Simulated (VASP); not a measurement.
# TiSi18N24 (a cell with a defect) in VASP: notebook

TiSi18N24 (a cell with a defect) is run at these levels: HSE06, PBE; tasks: single point.

All numbers are computed with VASP 6.6.1; they aren't measurements. Logs are shortened: lines on timing, memory, paths and dates and some standing lists are left out, and cuts for length are marked.

**1. The cell of the first run**

The cell holds a defect, 43 atoms: a = 7.663 Å, b = 7.663 Å, c = 8.778 Å, α = 90.00°, β = 90.00°, γ = 120.00°.

**2. Single point, HSE06**

POSCAR reads:

```
TiSi18N24
1.0
    7.6633883300      0.0000000000      0.0000000000
   -3.8316941700      6.6366889800      0.0000000000
    0.0000000000      0.0000000000      8.7784169900
Si N Ti
18 24 1
Direct
    0.2285889700      0.8250975200      0.2495240100
    0.4052782600      0.2332993300      0.0840626400
    0.8230814400      0.5919248700      0.0840714700
    0.1749831700      0.4116496000      0.2485917600
    0.5934783200      0.7671362700      0.2498261200
    0.7689923100      0.1740120800      0.0839941300
    0.2350616200      0.8124556900      0.5839803000
    0.4047677600      0.2290989900      0.4140605800
    0.8229178600      0.5864795700      0.4145588500
    0.1492727100      0.3799706100      0.5835743000
    0.5869412300      0.7570540900      0.5837435900
    0.7710339100      0.1737049200      0.4145142500
    0.2284193800      0.8250484400      0.9182674700
    0.4043603300      0.2291367700      0.7538799800
    0.8229123900      0.5859630500      0.7531765700
    0.1752334000      0.4119774400      0.9189737900
    0.5939946900      0.7674208300      0.9179194600
    0.7709886700      0.1737679700      0.7531425400
    0.3351398000      0.6711789100      0.2490150900
    0.6651274500      0.3311189700      0.0841051500
    0.9671654300      0.6693912700      0.2490032100
    0.2957312700      0.9713871500      0.0838069200
    0.6686689400      0.6985213200      0.0839916800
    0.3306309900      0.3031735700      0.2501927100
    0.0311141300      0.3311389200      0.0836941000
    0.6996757600      0.0278854800      0.2499169300
    0.3280598600      0.6516817200      0.5838488100
    0.6620230800      0.3263282600      0.4168449800
    0.9642008700      0.6666392800      0.5838642400
    0.2920370600      0.9647904800      0.4213944500
    0.6657359900      0.6925764500      0.4166669400
    0.3259516300      0.2903749800      0.5838511100
    0.0258536100      0.3542029500      0.4068473200
    0.7184582300      0.0267510800      0.5837659400
    0.3355624300      0.6715801600      0.9185528000
    0.6616883800      0.3260418400      0.7515194300
    0.9668825300      0.6695369300      0.9187852500
    0.2914826500      0.9647250500      0.7466637800
    0.6665996200      0.6931726100      0.7509492900
    0.3308655500      0.3036400900      0.9178069700
    0.0258938700      0.3539423800      0.7605315900
    0.7011101400      0.0281854400      0.9177450800
    0.0414037800      0.0128128100      0.5852058200
```

INCAR.step1 reads:

```
ALGO     = Normal         # electronic algorithm
EDIFF    = 1E-5           # SCF threshold, eV
ENCUT    = 520            # plane-wave cutoff, eV
GGA      = PE             # functional
GGA_COMPAT= False        
ISIF     = 2              # what is computed and relaxed
ISMEAR   = -1             # smearing method
ISYM     = -1           
LASPH    = True           # aspherical terms in the spheres
LCHARG   = False          # write CHGCAR
LREAL    = Auto         
LWAVE    = True           # write WAVECAR
NBANDS   = 129            # bands
NELM     = 120            # most SCF steps
PREC     = Accurate       # precision mode
SIGMA    = 0.01           # smearing width, eV
```

INCAR.step2 reads:

```
ALGO     = Normal         # electronic algorithm
EDIFF    = 1E-6           # SCF threshold, eV
ENCUT    = 520            # plane-wave cutoff, eV
GGA      = PE             # functional
GGA_COMPAT= False        
HFSCREEN = 0.2079         # screening, 1/A
ISIF     = 2              # what is computed and relaxed
ISMEAR   = -1             # smearing method
ISTART   = 1            
ISYM     = -1           
LASPH    = True           # aspherical terms in the spheres
LCHARG   = False          # write CHGCAR
LHFCALC  = True           # exact exchange
LREAL    = Auto         
LWAVE    = False          # write WAVECAR
NBANDS   = 129            # bands
NELM     = 120            # most SCF steps
PREC     = Accurate       # precision mode
PRECFOCK = Fast         
SIGMA    = 0.01           # smearing width, eV
```

KPOINTS reads:

```
explicit points
1
Reciprocal
  0.25000000   0.25000000   0.25000000 1
```

Potentials or basis: VASP PAW PBE potentials, release 64 (Si, N, Ti_sv).

Launch:

```
> cat potpaw_PBE.64/Si/POTCAR potpaw_PBE.64/N/POTCAR potpaw_PBE.64/Ti_sv/POTCAR > POTCAR
> cp INCAR.step1 INCAR
> mpirun -np 1 vasp_std > vasp.out
> cp INCAR.step2 INCAR
> mpirun -np 1 vasp_std > vasp.out
```

OUTCAR:

```text
EDIFF = 1E-6
   ENCUT = 520
   GGA = PE
   HFSCREEN = 0.2079
   ISIF = 2
   ISMEAR = -1
   ISTART = 1
   ISYM = -1
   LASPH = True
   LHFCALC = True
   LREAL = Auto
   NELM = 120
   PREC = Accurate
   PRECFOCK = Fast

 ion  position               nearest neighbor table
   1  0.229  0.825  0.250-  19 1.74  21 1.75  22 1.75  30 1.77  13 2.91   7 2.94   4 2.98   5 3.04
                             8 3.05   3 3.07   9 3.07   2 3.08
   2  0.405  0.233  0.084-  20 1.74  24 1.75  22 1.75  40 1.75   8 2.90  14 2.90   3 3.00   6 3.04
                             4 3.08   1 3.08  16 3.08  13 3.08
   3  0.823  0.592  0.084-  21 1.74  37 1.74  23 1.74  20 1.74   9 2.90  15 2.91   2 3.00   6 3.02
                             5 3.06  17 3.06   1 3.07  13 3.07
   4  0.175  0.412  0.249-  33 1.71  25 1.74  19 1.74  24 1.76  16 2.89  10 2.95   1 2.98   5 3.00
                            12 3.06   6 3.07   2 3.08   8 3.10
   5  0.593  0.767  0.250-  19 1.73  26 1.74  23 1.74  31 1.76  17 2.91  11 2.93   4 3.00   1 3.04
                             3 3.06  12 3.07   6 3.08   9 3.09
   6  0.769  0.174  0.084-  20 1.74  26 1.75  25 1.75  42 1.75  12 2.90  18 2.90   3 3.02   2 3.04
                             4 3.07  16 3.07  17 3.07   5 3.08
   7  0.235  0.812  0.584-  27 1.70  30 1.76  38 1.76  29 1.80  43 2.62  11 2.93  13 2.94   1 2.94
                            10 3.04  15 3.12   9 3.12
   8  0.405  0.229  0.414-  28 1.72  24 1.74  32 1.76  30 1.76  43 2.85   2 2.90  14 2.98   9 3.00
                            12 3.04   1 3.05   4 3.10  10 3.11
   9  0.823  0.586  0.415-  21 1.74  28 1.74  31 1.76  29 1.76   3 2.90  15 2.97  12 2.98   8 3.00
                             1 3.07   5 3.09  11 3.09   7 3.12
  10  0.149  0.380  0.584-  33 1.78  41 1.78  32 1.80  27 1.83  43 2.50  12 2.92  18 2.92   4 2.95
                            16 2.95   7 3.04   8 3.11  14 3.11  11 3.15
  11  0.587  0.757  0.584-  27 1.73  31 1.75  39 1.75  34 1.79   7 2.93   5 2.93  17 2.93  43 3.02
                             9 3.09  15 3.09  12 3.14  18 3.15  10 3.15
  12  0.771  0.174  0.415-  26 1.74  33 1.74  28 1.74  34 1.78   6 2.90  10 2.92  18 2.97   9 2.98
                             8 3.04   4 3.06   5 3.07  11 3.14
  13  0.228  0.825  0.918-  35 1.74  37 1.75  22 1.75  38 1.77   1 2.91   7 2.94  16 2.98  17 3.05
                            14 3.05   3 3.07  15 3.07   2 3.08
  14  0.404  0.229  0.754-  36 1.73  40 1.74  32 1.76  38 1.76  43 2.84   2 2.90   8 2.98  15 3.00
                            18 3.04  13 3.05  16 3.10  10 3.11
  15  0.823  0.586  0.753-  36 1.74  37 1.74  29 1.76  39 1.76   3 2.91   9 2.97  18 2.98  14 3.00
                            13 3.07  17 3.09  11 3.09   7 3.12
  16  0.175  0.412  0.919-  41 1.71  25 1.74  35 1.74  40 1.76   4 2.89  10 2.95  13 2.98  17 3.00
                            18 3.06   6 3.07   2 3.08  14 3.10
  17  0.594  0.767  0.918-  35 1.73  42 1.74  23 1.74  39 1.76   5 2.91  11 2.93  16 3.00  13 3.05
                             3 3.06  18 3.07   6 3.07  15 3.09
  18  0.771  0.174  0.753-  42 1.74  41 1.74  36 1.74  34 1.79   6 2.90  10 2.92  12 2.97  15 2.98
                            14 3.04  16 3.06  17 3.07  11 3.15
  19  0.335  0.671  0.249-   5 1.73   4 1.74   1 1.74
  20  0.665  0.331  0.084-   2 1.74   3 1.74   6 1.74
  21  0.967  0.669  0.249-   3 1.74   9 1.74   1 1.75
  22  0.296  0.971  0.084-   2 1.75  13 1.75   1 1.75
  23  0.669  0.699  0.084-   5 1.74  17 1.74   3 1.74
[... 186 lines left out ...]
   ENCUT4O =  -1.0   cutoff for four orbital integrals eV
   NKREDX  =     1    reduce k-point grid by
   NKREDY  =     1    reduce k-point grid by
   NKREDZ  =     1    reduce k-point grid by
   AEXX    =    0.2500 exact exchange contribution
   HFSCREEN=    0.2079 screening length (either q_TF or 0.3 A-1)
   HFSCREENC=   0.2079 screening length for correlation (either q_TF or 0.3 A-1)
   ENCUTFOCK=  -1.0 apply spherical cutoff to Coloumb kernel
   IVDW    =     0    specifies the selected vdW correction
   LEPSILON=     F    determine dielectric tensor
   LRPA    =     F    only Hartree local field effects (RPA)
 non-spin polarized calculation
  energy-cutoff  :      520.00
  volume of cell :      446.47
 maximum number of plane-waves:     12026
 NGX is ok and might be reduce to    56
  NGX = 30; NGY = 30; NGZ = 36

 number of electron     203.9999997 magnetization

 Free energy of the ion-electron system (eV)
  ---------------------------------------------------
  ext. energy  EPLUGINS =         0.00000000
  ---------------------------------------------------
  free energy    TOTEN  =      -415.16882038 eV

  energy without entropy =     -415.16882038  energy(sigma->0) =     -415.16882038

 E-fermi :  10.2093     XC(G=0):  -9.0693

 val. band max:        9.9401348505   @ k =   0.2500   0.2500   0.2500
 cond. band min:      11.8373691889   @ k =   0.2500   0.2500   0.2500
 fundamental gap:      1.8972343383
 Fermi energy:        10.2093199604

 k-point     1 :       0.2500    0.2500    0.2500
  band No.  band energies     occupation
      1     -50.7469      2.00000
      2     -25.8452      2.00000
      3     -25.5048      2.00000
      4     -25.4399      2.00000
      5     -13.1627      2.00000
      6     -12.7184      2.00000
[... 106 lines left out ...]
    113      12.9901      0.00000
    114      13.0985      0.00000
 [bands above 114 left out]

------------------------ aborting loop because EDIFF is reached ----------------------------------------

  FORCE on cell =-STRESS in cart. coord.  units (eV):
  Direction    XX          YY          ZZ          XY          YZ          ZX
  --------------------------------------------------------------------------------------
  -------------------------------------------------------------------------------------
  Total      -14.8590016    -13.7231854    -10.8202449      0.6836027      0.0699558     -0.0416480
  in kB      -53.3226477    -49.2466858    -38.8292647      2.4531598      0.2510417     -0.1494568
  external PRESSURE =     -47.1328660 kB  Pullay stress =       0.0000000 kB

 VOLUME and BASIS-vectors are now :
 -----------------------------------------------------------------------------
  energy-cutoff  :      520.00
  volume of cell :      446.47
      direct lattice vectors                 reciprocal lattice vectors
     7.663388330  0.000000000  0.000000000     0.130490582  0.075338772  0.000000000
    -3.831694170  6.636688980  0.000000000     0.000000000  0.150677545  0.000000000
     0.000000000  0.000000000  8.778416990     0.000000000  0.000000000  0.113915755

 POSITION                                       TOTAL-FORCE (eV/Angst)
 -----------------------------------------------------------------------------------
     -1.40976      5.47592      2.19043        -0.000499     -0.034634      0.044906
      2.21187      1.54834      0.73794         0.006393     -0.027204     -0.007827
      4.03952      3.92842      0.73801        -0.034640      0.004707     -0.011689
     -0.23635      2.73199      2.18224        -0.030769      0.036681      0.065929
      1.60862      5.09124      2.19308        -0.044535      0.025177      0.017783
      5.22633      1.15486      0.73734         0.019105      0.035237     -0.012763
[... 35 lines left out ...]
      5.26488      0.18706      8.05635        -0.008362      0.042516      0.001152
      0.26820      0.08503      5.13718        -0.109737      0.207287     -0.013186
 -----------------------------------------------------------------------------------
    total drift:                               -0.009197      0.004242     -0.012514

  FREE ENERGIE OF THE ION-ELECTRON SYSTEM (eV)
  ---------------------------------------------------
  free  energy   TOTEN  =      -415.1688203847 eV

  energy  without entropy=     -415.1688203847  energy(sigma->0) =     -415.16882038
```

It took 16 min on 1 thread of Intel Xeon 6975P-C (Granite Rapids), shared host; peak memory 0.73 GiB.

What came out:

```
Free energy            : -415.1688 eV
Pressure               : -4.7 GPa
Largest force          : 0.235 eV/Å
Band gap on the k mesh : 1.90 eV
```

Forces in eV/Å, atoms in the order of the input:
```
Si   0.000 -0.035  0.045
Si   0.006 -0.027 -0.008
Si  -0.035  0.005 -0.012
Si  -0.031  0.037  0.066
Si  -0.045  0.025  0.018
Si   0.019  0.035 -0.013
Si  -0.046 -0.022 -0.004
Si   0.038 -0.009  0.132
Si  -0.064 -0.047  0.037
Si   0.099 -0.116  0.000
Si  -0.052 -0.024  0.003
Si   0.006  0.115 -0.037
Si  -0.003 -0.033 -0.042
Si   0.043 -0.012 -0.125
Si  -0.074 -0.042 -0.027
Si  -0.032  0.028 -0.064
Si  -0.043  0.027 -0.021
Si   0.004  0.111  0.041
N    0.017 -0.008 -0.017
N   -0.013  0.015  0.001
N   -0.044 -0.045  0.003
N    0.022 -0.029  0.008
N   -0.018 -0.003 -0.002
N    0.053 -0.045 -0.008
N    0.035  0.041  0.008
N    0.013  0.047  0.008
N   -0.015  0.153  0.001
N    0.000  0.000 -0.022
N   -0.024 -0.017  0.002
N    0.054 -0.043 -0.069
N   -0.007  0.041  0.003
N    0.116 -0.043  0.002
N    0.055 -0.094 -0.021
N   -0.060 -0.033  0.007
N    0.011 -0.012  0.018
N    0.008  0.002  0.011
N   -0.032 -0.054  0.003
N    0.059 -0.038  0.062
N   -0.013  0.036 -0.005
N    0.057 -0.051  0.008
N    0.054 -0.084  0.024
N   -0.008  0.043  0.001
Ti  -0.110  0.207 -0.013
```

Levels at points of the mesh, in eV from the valence-band top:
```
           k point  band 100  band 101  band 102  band 103  band 104  band 105
(0.25, 0.25, 0.25)     -4.32     -0.28      0.00      1.90      2.04      2.25
```

Caveat: the PAW data sets were made with another functional, which shifts forces and pressure a little.

**3. Single point, HSE06**

POSCAR reads:

```
TiSi18N24
1.0
    7.6633883300      0.0000000000      0.0000000000
   -3.8316941700      6.6366889800      0.0000000000
    0.0000000000      0.0000000000      8.7784169900
Si N Ti
18 24 1
Direct
    0.2253575300      0.8247729500      0.2490695500
    0.4069853600      0.2319101200      0.0838030100
    0.8204115700      0.5895315800      0.0839916100
    0.1757765800      0.4064552400      0.2482489700
    0.5896488400      0.7653123000      0.2495512600
    0.7665854300      0.1713841100      0.0837355900
    0.2309890800      0.8274741300      0.5840166400
    0.4105831200      0.2374835100      0.4120552200
    0.8216842400      0.5881970600      0.4151993800
    0.1747298900      0.4208239000      0.5844632500
    0.5890773900      0.7599807900      0.5847209000
    0.7675416600      0.1706965000      0.4143588200
    0.2249819000      0.8247977200      0.9185331800
    0.4111705400      0.2372945000      0.7556084200
    0.8211646200      0.5886776700      0.7530120900
    0.1757393700      0.4063375200      0.9195366800
    0.5889992400      0.7645815500      0.9186446000
    0.7684812300      0.1703819900      0.7533956800
    0.3297052400      0.6680066200      0.2545105600
    0.6652249700      0.3293733100      0.0838889400
    0.9648498400      0.6636107700      0.2509124100
    0.2933145900      0.9698059500      0.0839160200
    0.6658966800      0.6968888700      0.0842923900
    0.3369390800      0.3079156700      0.2488822200
    0.0295572200      0.3271818200      0.0839468700
    0.6967834400      0.0265410300      0.2509280400
    0.3347469900      0.6746654300      0.5838050700
    0.6664592600      0.3281342100      0.4207958400
    0.9655314400      0.6745974000      0.5842451700
    0.2813407300      0.9728788800      0.4199516100
    0.6671246600      0.6956102400      0.4185563900
    0.3237733200      0.2982406000      0.5839930900
    0.0327387900      0.3177395200      0.4198129100
    0.7232701700      0.0257135300      0.5836496100
    0.3291638600      0.6678304400      0.9143047400
    0.6669367400      0.3278642400      0.7469012000
    0.9645245000      0.6643364900      0.9171354000
    0.2826121500      0.9729181200      0.7478626400
    0.6620854300      0.6907301400      0.7504195200
    0.3360481600      0.3067499600      0.9186112800
    0.0328189100      0.3193175500      0.7484549000
    0.6973615800      0.0261294900      0.9167989400
    0.0384699300      0.0383718900      0.5766847800
```

INCAR.step1 reads:

```
  PREC = Accurate
  ENCUT = 520
  EDIFF = 1E-5
  ISMEAR = -1
  SIGMA = 0.01
  LREAL = Auto
  LASPH = T
  NELM = 120
  ALGO = Normal
  ISIF = 2
  LWAVE = T
  GGA = PE
  NELECT = 202.0
  NBANDS = 129
  GGA_COMPAT = F
  ISYM = -1
```

INCAR.step2 reads:

```
  PREC = Accurate
  ENCUT = 520
  EDIFF = 1E-6
  ISMEAR = -1
  SIGMA = 0.01
  LREAL = Auto
  LASPH = T
  NELM = 120
  ALGO = Normal
  ISIF = 2
  LWAVE = F
  LCHARG = T
  GGA = PE
  LHFCALC = T
  HFSCREEN = 0.2079
  PRECFOCK = Fast
  LELF = T
  LVHAR = T
  ISTART = 1
  NELECT = 202.0
  NBANDS = 129
  GGA_COMPAT = F
  ISYM = -1
```

KPOINTS is that of step 2.

Potentials or basis: VASP PAW PBE potentials, release 64 (Si, N, Ti_sv).

Launch:

```
> cat potpaw_PBE.64/Si/POTCAR potpaw_PBE.64/N/POTCAR potpaw_PBE.64/Ti_sv/POTCAR > POTCAR
> cp INCAR.step1 INCAR
> mpirun -np 1 vasp_std > vasp.out
> cp INCAR.step2 INCAR
> mpirun -np 1 vasp_std > vasp.out
```

Wall time 34 min (1 thread of Intel Xeon 6975P-C (Granite Rapids), shared host); peak memory 0.73 GiB.

It converged, with:

```yaml
Free_energy: -436.0989 eV
Largest_force: 0.485 eV/Å
```

Forces in eV/Å, atoms in the order of the input:
```
Si  -0.005 -0.109 -0.010
Si   0.047 -0.011 -0.013
Si  -0.042 -0.013  0.009
Si   0.037  0.078  0.019
Si   0.009 -0.007  0.069
Si   0.003  0.033  0.008
Si   0.177 -0.231  0.026
Si   0.114  0.118  0.165
Si  -0.145 -0.011 -0.023
Si   0.305  0.187  0.007
Si   0.029  0.034 -0.051
Si  -0.016  0.018  0.035
Si   0.016 -0.094  0.008
Si   0.046  0.063 -0.143
Si  -0.098 -0.111  0.023
Si   0.042  0.066 -0.024
Si  -0.024 -0.010 -0.021
Si  -0.074  0.060 -0.040
N   -0.004 -0.027 -0.028
N   -0.024 -0.001 -0.002
N   -0.036  0.024  0.009
N    0.017 -0.027  0.012
N   -0.046  0.013 -0.009
N    0.004 -0.119  0.081
N    0.031  0.024  0.012
N    0.031  0.076  0.014
N   -0.116 -0.031  0.001
N    0.016  0.005 -0.054
N    0.042  0.095 -0.010
N   -0.015 -0.017 -0.021
N   -0.037  0.006 -0.037
N    0.141  0.198 -0.041
N   -0.017  0.024  0.004
N   -0.189  0.011  0.009
N    0.007 -0.020  0.027
N    0.009  0.013  0.043
N   -0.041  0.025 -0.019
N    0.013 -0.037 -0.004
N    0.023  0.107  0.040
N    0.005 -0.084 -0.042
N   -0.025  0.038  0.008
N    0.036  0.066 -0.021
Ti  -0.246 -0.418 -0.020
```

Levels at points of the mesh, in eV from the Fermi level:
| k point | band 97 | band 98 | band 99 | band 100 | band 101 | band 102 | band 103 | band 104 | band 105 | band 106 |
| --- | --- | --- | --- | --- | --- | --- | --- | --- | --- | --- |
| (0.25, 0.25, 0.25) | -3.33 | -3.03 | -2.96 | -2.83 | -0.41 | 2.09 | 2.33 | 2.55 | 3.03 | 3.86 |

Caveat: the cell carries a net charge on a neutralising background, which shifts energy and pressure; the cell is charged against a uniform background, so pressure and absolute levels hang on convention; the PAW data sets were made with another functional, which shifts forces and pressure a little.

(Part 1 of 2 ends here.)
